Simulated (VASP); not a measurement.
Write the native input for VASP 6.6.1 that does the following.

```
Task                   : single point
Functional             : PBE
Potentials or basis    : VASP PAW PBE potentials, release 64 (Si, O)
Cutoff                 : 520 eV
k mesh                 : 6 × 6 × 1
Occupations            : gaussian, width 0.03 eV
Spin                   : no spin polarisation
Dipole correction      : yes
Further INCAR settings : ALGO = Normal; EDIFF = 1e-06; NBANDS = 63; NELMDL = -8
```

The structure of SiO2 lies in POSCAR:

```
SiO2
1.0
    4.2308866770      0.0000000000      0.0000000000
    0.0000000000      4.2308866770      0.0000000000
    0.0000000000      0.0000000000     20.7401356967
Si O
6 12
Direct
    0.0000000000      0.0000000000      0.3498175584
    0.5000000000      0.5000000000      0.3907962858
    0.0000000000      0.0000000000      0.4741060466
    0.5000000000      0.5000000000      0.5258939407
    0.0000000000      0.0000000000      0.6092037094
    0.5000000000      0.5000000000      0.6501824333
    0.7273204771      0.7273204771      0.3309617772
    0.2726795229      0.2726795229      0.3309617772
    0.7950853122      0.2049146878      0.4042594095
    0.2049146878      0.7950853122      0.4042594095
    0.6977876088      0.6977876088      0.4652453868
    0.3022123912      0.3022123912      0.4652453868
    0.8022124237      0.1977875763      0.5347546309
    0.1977875763      0.8022124237      0.5347546309
    0.7049146306      0.7049146306      0.5957405666
    0.2950853694      0.2950853694      0.5957405666
    0.7726795350      0.2273204650      0.6690382420
    0.2273204650      0.7726795350      0.6690382420
```

One way to write it, as run:

INCAR

```
SYSTEM = SiO2
ALGO = Normal
DIPOL = 0.5 0.5 0.500
EDIFF = 1E-6
ENCUT = 520
GGA = PE
GGA_COMPAT = .False.
IDIPOL = 3
ISIF = 2
ISMEAR = 0
LASPH = .True.
LCHARG = .True.
LDIPOL = .True.
LELF = .True.
LREAL = .False.
LVACPOTAV = .True.
LVHAR = .True.
LWAVE = .False.
NBANDS = 63
NELM = 120
NELMDL = -8
PREC = Accurate
SIGMA = 0.03
```

KPOINTS

```
k-points
0
Gamma
  6 6 1
  0 0 0
```

Potentials or basis: VASP PAW PBE potentials, release 64 (Si, O).

Launch:

```sh
$ cat potpaw_PBE.64/Si/POTCAR potpaw_PBE.64/O/POTCAR > POTCAR
$ mpirun -np 1 vasp_std > vasp.out
```

Results of the run:

```
Largest force          : 0.064 eV/Å
Band gap on the k mesh : 2.43 eV
```

Wall time 7.4 min on 1 thread of Intel(R) Xeon(R) Platinum 8488C (Sapphire Rapids) (shared host), peak memory 0.5 GiB.
